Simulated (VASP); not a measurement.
# Pt (Fm-3m) in VASP: notebook

Runs on Pt. Level: r2SCAN. Tasks: relaxation of cell and atoms.

Program: VASP 6.6.1. These are calculated values, not measurements. Logs are shortened: lines on timing, memory, paths and dates and some standing lists are left out, and cuts for length are marked.

## (1) The cell of the first run

It takes space group Fm-3m (No. 225, cubic). The conventional cell has a = 3.920 Å, b = 3.920 Å, c = 3.920 Å, α = 90.00°, β = 90.00°, γ = 90.00°. Within 3.7 Å of Pt (site symmetry m-3m) lie 12 Pt at 2.77 Å.

## (2) Relaxation of cell and atoms, r2SCAN

File POSCAR:

```
Pt
1.0
    0.0000000000      1.9600000000      1.9600000000
    1.9600000000      0.0000000000      1.9600000000
    1.9600000000      1.9600000000      0.0000000000
Pt
1
Direct
    0.0000000000      0.0000000000      0.0000000000
```

File INCAR.step1:

```
SYSTEM = Pt
ALGO = Normal
EDIFF = 1E-5
EDIFFG = -0.005
ENCUT = 550
GGA = PE
GGA_COMPAT = .FALSE.
IBRION = 2
ISIF = 3
ISMEAR = -1
LASPH = .TRUE.
LCHARG = .FALSE.
LREAL = .FALSE.
LWAVE = .TRUE.
NELM = 120
NELMIN = 4
NSW = 100
PREC = Accurate
SIGMA = 0.05
```

File INCAR.step2:

```
SYSTEM = Pt
ALGO = Normal
EDIFF = 1E-7
EDIFFG = -0.01
ENCUT = 550
GGA_COMPAT = .FALSE.
IBRION = 2
ISIF = 3
ISMEAR = -1
ISTART = 1
LASPH = .TRUE.
LCHARG = .FALSE.
LMIXTAU = .TRUE.
LREAL = .FALSE.
LWAVE = .FALSE.
METAGGA = R2SCAN
NELM = 120
NELMIN = 4
NSW = 50
PREC = Accurate
SIGMA = 0.05
```

File KPOINTS:

```
k-points
0
G
  10 10 10
  0 0 0
```

Potentials or basis: VASP PAW PBE potentials, release 64 (Pt).

The run is started by

```console
> cat potpaw_PBE.64/Pt/POTCAR > POTCAR
> cp INCAR.step1 INCAR
> mpirun -np 1 vasp_std > vasp.out
> cp INCAR.step2 INCAR
> mpirun -np 1 vasp_std > vasp.out
```

OUTCAR:

```text
SYSTEM = Pt
   EDIFF = 1E-7
   EDIFFG = -0.01
   ENCUT = 550
   IBRION = 2
   ISIF = 3
   ISMEAR = -1
   ISTART = 1
   LASPH = .TRUE.
   LREAL = .FALSE.
   METAGGA = R2SCAN
   NELM = 120
   NELMIN = 4
   NSW = 50
   PREC = Accurate

 ion  position               nearest neighbor table
   1  0.000  0.000  0.000-

  LATTYP: Found a face centered cubic cell.
 ALAT       =     3.9200000000

  Lattice vectors:

 A1 = (   0.0000000000,   1.9600000000,   1.9600000000)
 A2 = (   1.9600000000,   0.0000000000,   1.9600000000)
 A3 = (   1.9600000000,   1.9600000000,   0.0000000000)

Analysis of symmetry for initial positions (statically):
=====================================================================
 Subroutine PRICEL returns:
 Original cell was already a primitive cell.

 Routine SETGRP: Setting up the symmetry group for a
 face centered cubic supercell.

 Subroutine GETGRP returns: Found 48 space group operations
 (whereof 48 operations were pure point group operations)
 out of a pool of 48 trial point group operations.

The static configuration has the point symmetry O_h .

Analysis of symmetry for dynamics (positions and initial velocities):
=====================================================================
 Subroutine PRICEL returns:
 Original cell was already a primitive cell.

 Routine SETGRP: Setting up the symmetry group for a
 face centered cubic supercell.

 Subroutine GETGRP returns: Found 48 space group operations
 (whereof 48 operations were pure point group operations)
 out of a pool of 48 trial point group operations.

The dynamic configuration has the point symmetry O_h .

 Subroutine INISYM returns: Found 48 space group operations
 (whereof 48 operations are pure point group operations),
 and found     1 'primitive' translations

----------------------------------------------------------------------------------------

                                     Primitive cell

  volume of cell :      15.0591

  direct lattice vectors                    reciprocal lattice vectors
     0.000000000  1.960000000  1.960000000    -0.255102041  0.255102041  0.255102041
     1.960000000  0.000000000  1.960000000     0.255102041 -0.255102041  0.255102041
     1.960000000  1.960000000  0.000000000     0.255102041  0.255102041 -0.255102041

  length of vectors
     2.771858582  2.771858582  2.771858582     0.441849696  0.441849696  0.441849696

  position of ions in fractional coordinates (direct lattice)
     0.000000000  0.000000000  0.000000000

  ion indices of the primitive-cell ions
   primitive index   ion index
[... 83 lines left out ...]
   PSTRESS=    0.0 pullay stress
   NELECT =      10.0000    total number of electrons
   NUPDOWN=      -1.0000    fix difference up-down
   EMIN   =  10.00;   EMAX   =-10.00  energy-range for DOS
   EFERMI =   0.00;   METHOD = LEGACY
   ISMEAR =    -1;   SIGMA  =   0.05  broadening in eV -4-tet -1-fermi 0-gaus
   EFERMI_NEDOS =   21; number of points for ismear=-14 and -15
   IALGO  =     38    algorithm
   IMIX   =      4    mixing-type and parameters
     AMIX     =   0.40;   BMIX     =  1.00
     AMIX_MAG =   1.60;   BMIX_MAG =  1.00
  volume/ion in A,a.u.               =      15.06       101.62
  Fermi-wavevector in a.u.,A,eV,Ry     =   1.428265  2.699029 27.755077  2.039941
  Thomas-Fermi vector in A             =   2.548345
   LORBIT       =      0    0 simple, 1 ext, 2 COOP (PROOUT), +10 PAW based schemes
   METAGGA = R2SCAN    functional components
   LHFCALC =     F    Hartree Fock is set to
   AEXX    =    0.0000 exact exchange contribution
   IVDW    =     0    specifies the selected vdW correction
   LEPSILON=     F    determine dielectric tensor
   LRPA    =     F    only Hartree local field effects (RPA)
 conjugate gradient relaxation of ions
 non-spin polarized calculation
  energy-cutoff  :      550.00
  volume of cell :       15.06
 maximum number of plane-waves:       459
 NGX is ok and might be reduce to    24

--------------------------------------- Ionic step        1  -------------------------------------------

 number of electron      10.0000000 magnetization

 Free energy of the ion-electron system (eV)
  ---------------------------------------------------
  ext. energy  EPLUGINS =         0.00000000
  ---------------------------------------------------
  free energy    TOTEN  =       -51.48480335 eV

  energy without entropy =      -51.47356490  energy(sigma->0) =      -51.47918413

------------------------ aborting loop because EDIFF is reached ----------------------------------------

  FORCE on cell =-STRESS in cart. coord.  units (eV):
  Direction    XX          YY          ZZ          XY          YZ          ZX
  --------------------------------------------------------------------------------------
  -------------------------------------------------------------------------------------
  Total        0.4988462      0.4988462      0.4988462      0.0000000      0.0000000      0.0000000
  in kB       53.0736612     53.0736612     53.0736612      0.0000000      0.0000000      0.0000000
  external PRESSURE =      53.0736612 kB  Pullay stress =       0.0000000 kB
[... 22 lines left out ...]
--------------------------------------- Ionic step        2  -------------------------------------------

 number of electron       9.9999999 magnetization

 E-fermi :   9.7406     XC(G=0): -14.1409

 val. band max:        9.7394588161   @ k =   0.5000   0.0000   0.0000
 cond. band min:       9.7606653340   @ k =   0.5000   0.1000   0.0000
 fundamental gap:      0.0212065179
 Fermi energy:         9.7406340857

 k-point     1 :       0.0000    0.0000    0.0000
  band No.  band energies     occupation
      1       0.0213      2.00000
      2       6.2336      2.00000
      3       6.2336      2.00000
      4       6.2336      2.00000
      5       8.1565      2.00000
      6       8.1565      2.00000
      7      25.3727      0.00000
      8      30.1296      0.00000
      9      30.1296      0.00000
[... 310 lines left out ...]
--------------------------------------- Ionic step        3  -------------------------------------------

 number of electron      10.0000001 magnetization

 Free energy of the ion-electron system (eV)
  ---------------------------------------------------
  ext. energy  EPLUGINS =         0.00000000
  ---------------------------------------------------
  free energy    TOTEN  =       -51.48933993 eV

  energy without entropy =      -51.47745852  energy(sigma->0) =      -51.48339922

 E-fermi :  10.6958     XC(G=0): -14.5133

 val. band max:       10.6336709890   @ k =   0.4000   0.1000   0.0000
 cond. band min:      10.7085328918   @ k =   0.5000   0.0000   0.0000
 fundamental gap:      0.0748619028
 Fermi energy:        10.6957863724

 k-point     1 :       0.0000    0.0000    0.0000
  band No.  band energies     occupation
      1       0.3888      2.00000
      2       6.8787      2.00000
      3       6.8787      2.00000
      4       6.8787      2.00000
      5       8.9828      2.00000
      6       8.9828      2.00000
      7      26.2131      0.00000
      8      31.2814      0.00000
      9      31.2814      0.00000
[... 304 lines left out ...]
  FREE ENERGIE OF THE ION-ELECTRON SYSTEM (eV)
  ---------------------------------------------------
  free  energy   TOTEN  =       -51.4893399293 eV

  energy  without entropy=      -51.4774585161  energy(sigma->0) =      -51.48339922

 reached required accuracy - stopping structural energy minimisation
```

OUTCAR.step1:

```text
SYSTEM = Pt
   EDIFF = 1E-5
   EDIFFG = -0.005
   ENCUT = 550
   GGA = PE
   IBRION = 2
   ISIF = 3
   ISMEAR = -1
   LASPH = .TRUE.
   LREAL = .FALSE.
   NELM = 120
   NELMIN = 4
   NSW = 100
   PREC = Accurate

[... 602 lines left out ...]
 Fermi energy:        10.6089481614

 k-point     1 :       0.0000    0.0000    0.0000
  band No.  band energies     occupation
      1       0.7723      2.00000
      2       7.0215      2.00000
      3       7.0215      2.00000
      4       7.0215      2.00000
      5       9.0520      2.00000
      6       9.0520      2.00000
      7      25.3289      0.00000
      8      30.0927      0.00000
      9      30.0927      0.00000
[... 304 lines left out ...]
  FREE ENERGIE OF THE ION-ELECTRON SYSTEM (eV)
  ---------------------------------------------------
  free  energy   TOTEN  =        -6.0890524172 eV

  energy  without entropy=       -6.0759038586  energy(sigma->0) =       -6.08247814

 reached required accuracy - stopping structural energy minimisation
```

Run time: 3.1 min. Hardware: 1 thread of Intel Xeon 8259CL, shared host; peak memory 0.16 GiB.

Results:

```
Free energy                           : -51.4893 eV
Relaxed volume                        : 15.35 Å³/atom
Relaxed cell                          : a = 2.789 Å, b = 2.789 Å, c = 2.789 Å, α = 60.00°, β = 60.00°, γ = 60.00°
Space group after relaxing (to 0.1 Å) : Fm-3m (No. 225)
Energy gained by relaxing             : 4.5 meV/atom
Ionic steps                           : 3
Pressure after relaxing               : -0.1 GPa
Band gap on the k mesh                : zero (bands 5 and 6 overlap by 2.29 eV)
```

The path:
```
step  energy change (eV)  largest force (eV/Å)  pressure (GPa)  volume (Å³)
   1              0.0000                0.0000            5.31        15.06
   2              0.0296                0.0000          -12.33        16.17
   3             -0.0045                0.0000           -0.08        15.35
```

Final structure:
```yaml
crystal:
  lattice:
    - [0.00000, 1.97233, 1.97233]
    - [1.97233, 0.00000, 1.97233]
    - [1.97233, 1.97233, 0.00000]
  atoms:
    - { symbol: Pt, position: [0.00000, 0.00000, 0.00000] }
```

Levels at points of the mesh, in eV from the Fermi level:
```
           k point  band 1  band 2  band 3  band 4  band 5  band 6  band 7  band 8  band 9
(0.00, 0.00, 0.00)  -10.31   -3.82   -3.82   -3.82   -1.71   -1.71   15.52   20.59   20.59
(0.50, 0.00, 0.00)   -7.40   -3.91   -3.91   -0.24    0.01    0.01    6.01   15.16   19.82
(0.50, 0.50, 0.00)   -7.11   -6.69   -0.07    0.50    0.50    1.97    9.14   11.96   11.96
```

Caveat: the PAW data sets were made with another functional, which shifts forces and pressure a little; spin-orbit coupling is left out, which moves the levels of the heavy elements.

## (3) Relaxation of cell and atoms, r2SCAN, target pressure 10 GPa, at which the enthalpy is minimised

POSCAR is that of step 2.

File INCAR.step1:

```
ALGO = Normal
EDIFF = 1E-5
EDIFFG = -0.005
ENCUT = 550
GGA = PE
GGA_COMPAT = False
IBRION = 2
ISIF = 3
ISMEAR = -1
LASPH = True
LCHARG = False
LREAL = False
LWAVE = True
NELM = 120
NELMIN = 4
NSW = 100
PREC = Accurate
SIGMA = 0.05
```

File INCAR.step2:

```
ALGO = Normal
EDIFF = 1E-7
EDIFFG = -0.01
ENCUT = 550
GGA_COMPAT = False
IBRION = 2
ISIF = 3
ISMEAR = -1
ISTART = 1
LASPH = True
LCHARG = False
LMIXTAU = True
LREAL = False
LWAVE = False
METAGGA = R2SCAN
NELM = 120
NELMIN = 4
NSW = 50
PREC = Accurate
PSTRESS = 100.0
SIGMA = 0.05
```

File KPOINTS:

```
k-points
0
Gamma
  10 10 10
```

Potentials or basis: VASP PAW PBE potentials, release 64 (Pt).

The run is started by

```console
> cat potpaw_PBE.64/Pt/POTCAR > POTCAR
> cp INCAR.step1 INCAR
> mpirun -np 1 vasp_std > vasp.out
> cp INCAR.step2 INCAR
> mpirun -np 1 vasp_std > vasp.out
```

It took 2.8 min on 1 thread of Intel Xeon 8259CL, shared host; peak memory 0.16 GiB.

Results (log left out):

```yaml
Free_energy: -51.4744 eV
Relaxed_volume: 14.84 Å³/atom
Relaxed_cell: a = 2.758 Å, b = 2.758 Å, c = 2.758 Å, α = 60.00°, β = 60.00°, γ = 60.00°
Space_group_after_relaxing_to_0.1_Å: Fm-3m (No. 225)
Energy_change_on_relaxing_the_run_minimises_the_enthalpy: +10.4 meV/atom
Ionic_steps: 3
Pressure_after_relaxing: 9.9 GPa
Band_gap_on_the_k_mesh: zero (bands 5 and 6 overlap by 2.42 eV)
```

Step by step:
| step | energy change (eV) | largest force (eV/Å) | pressure (GPa) | volume (Å³) |
| --- | --- | --- | --- | --- |
| 1 | 0.0000 | 0.0000 | 5.31 | 15.06 |
| 2 | 0.0945 | 0.0000 | 28.43 | 14.12 |
| 3 | 0.0104 | 0.0000 | 9.92 | 14.84 |

Final structure:
```xyz
1
Lattice="0.0000 1.9504 1.9504 1.9504 0.0000 1.9504 1.9504 1.9504 0.0000" Properties=species:S:1:pos:R:3 pbc="T T T"
Pt    0.0000    0.0000    0.0000
```

Levels at points of the mesh, in eV from the Fermi level:
```
           k point  band 2  band 3  band 4  band 5  band 6  band 7  band 8  band 9
(0.00, 0.00, 0.00)   -4.03   -4.03   -4.03   -1.80   -1.80   15.42   20.69   20.69
(0.50, 0.00, 0.00)   -4.13   -4.13   -0.39    0.02    0.02    6.28   15.07   20.07
(0.50, 0.50, 0.00)   -7.05   -0.06    0.53    0.53    1.91    9.52   12.07   12.07
```

Caveat: the cell is relaxed towards a set pressure, so the run minimises the enthalpy, not the energy; the PAW data sets were made with another functional, which shifts forces and pressure a little; spin-orbit coupling is left out, which moves the levels of the heavy elements.

The gap in the log of VASP goes by the Fermi energy; the results here count the filled bands.